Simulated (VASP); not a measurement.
Write the native input for VASP 6.6.1 that does the following.

- Task: relaxation of the atoms
- Functional: LDA
- Potentials or basis: VASP PAW LDA potentials, release 64 (C, Si)
- Cutoff: 520 eV
- k mesh: 4 × 3 × 1
- Occupations: gaussian, width 0.1 eV
- Spin: no spin polarisation
- Dipole correction: yes
- Atoms held fixed (from 0): [0, 1, 2, 3, 4, 5, 6, 7, 8, 9, 10, 11, 12, 13, 14, 15, 16, 17, 18, 19]
- Further INCAR settings: LREAL = Auto; ALGO = Normal; EDIFF = 1e-06; IBRION = 2; EDIFFG = -0.025; NSW = 36
- Atoms held along some axes (from 0): atom 20 along a and b

The structure of SiC20 lies in POSCAR:

```
SiC20
1.0
    8.4678362259      0.0000000000      0.0000000000
   -2.1169590565      8.6125407578      0.0000000000
    0.0000000000      0.0000000000     20.2388522190
C Si
20 1
Selective dynamics
Direct
    0.0782985465      0.9798608525      0.1976396664  F F F
    0.5782985464      0.9798608525      0.1976396664  F F F
    0.4116318798      0.9798608525      0.1976396664  F F F
    0.9116318798      0.9798608525      0.1976396664  F F F
    0.3232637596      0.9597217051      0.2574185988  F F F
    0.8232637596      0.9597217051      0.2574185988  F F F
    0.1565970930      0.9597217051      0.2574185988  F F F
    0.6565970930      0.9597217051      0.2574185988  F F F
    0.0672158667      0.9395274142      0.3171015104  F F F
    0.5672158667      0.9395274142      0.3171015104  F F F
    0.4025481500      0.9395274607      0.3171013842  F F F
    0.9025481500      0.9395274607      0.3171013842  F F F
    0.3115631202      0.9192172007      0.3770359519  F F F
    0.8115631202      0.9192172007      0.3770359519  F F F
    0.1480469498      0.9192171170      0.3770361882  F F F
    0.6480469498      0.9192171170      0.3770361882  F F F
    0.0480834488      0.9006588100      0.4317859592  F F F
    0.5480834488      0.9006588100      0.4317859592  F F F
    0.4022483205      0.9006591698      0.4317856780  F F F
    0.9022483205      0.9006591698      0.4317856780  F F F
    0.0480834488      0.9006588100      0.5246766024  F F T
```

These files were run (other wordings do the same):

INCAR

```
SYSTEM = SiC20
ALGO = Normal
DIPOL = 0.5 0.5 0.326
EDIFF = 1E-6
EDIFFG = -0.025
ENCUT = 520
GGA = CA
IBRION = 2
IDIPOL = 3
ISIF = 2
ISMEAR = 0
KPAR = 4
LASPH = .True.
LCHARG = .False.
LDIPOL = .True.
LREAL = Auto
LWAVE = .False.
NELM = 100
NSW = 36
PREC = Accurate
SIGMA = 0.1
```

KPOINTS

```
k-points
0
Gamma
  4 3 1
  0 0 0
```

Potentials or basis: VASP PAW LDA potentials, release 64 (C, Si).

The run is started by

```bash
$ cat potpaw_LDA.64/C/POTCAR potpaw_LDA.64/Si/POTCAR > POTCAR
$ mpirun -np 4 vasp_std > vasp.out
```

It gave:

```json
{
 "Energy gained by relaxing": "5.6 meV/atom",
 "Ionic steps": "3",
 "Band gap on the k mesh": "0.09 eV"
}
```

It took 14 min on 4 MPI ranks on Intel(R) Xeon(R) Platinum 8275CL CPU @ 3.00GHz (Skylake/Cascade Lake), on a shared host, peak memory 1.2 GiB a rank.
